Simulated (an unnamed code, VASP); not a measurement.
One calculation of NaF, two programs

```xyz
4
Lattice="3.1776 0.0048 0.0000 -1.5846 2.7495 0.0000 0.0000 0.0000 5.5676" Properties=species:S:1:pos:R:3 pbc="T T T"
Na    0.0000    0.0000    0.0000
Na    0.0000    0.0000    2.7838
F     0.0028    1.8346    1.3919
F     1.5902    0.9197    4.1757
```

Change from the starting cell: shear_xy strain +0.3%.

Alike in both runs: task single point; functional r2SCAN; k mesh 12 × 12 × 6; no spin polarisation.

|  | VASP | unnamed code |
| --- | --- | --- |
| version | VASP 6.6.1 | unnamed code |
| potentials or method | VASP PAW PBE potentials, release 64 (Na_pv, F) | plane waves, PAW |
| plane-wave cutoff (eV) | 520 | 500 |
| occupations | gaussian, width 0.01 eV | fixed |
| valence electrons in the cell | 28 | 32 |

The unnamed code gave:

| Item | Value |
| --- | --- |
| gap on the k mesh at the Fermi level (eV) | 7.18 |
| pressure (GPa) | 0.0 |
| traceless stress, the component that is largest in VASP (GPa) | -0.10 |

Problem. Which values does VASP return?

Solution. gap on the k mesh at the Fermi level (eV): 7.21; pressure (GPa): -0.5; traceless stress, the component that is largest in VASP (GPa): -0.11.

VASP's potentials were made for PBE, not for r2SCAN. VASP's potentials hold 28 valence electrons a cell and the unnamed code's 32, so a difference there can come from the potentials and not from the codes.
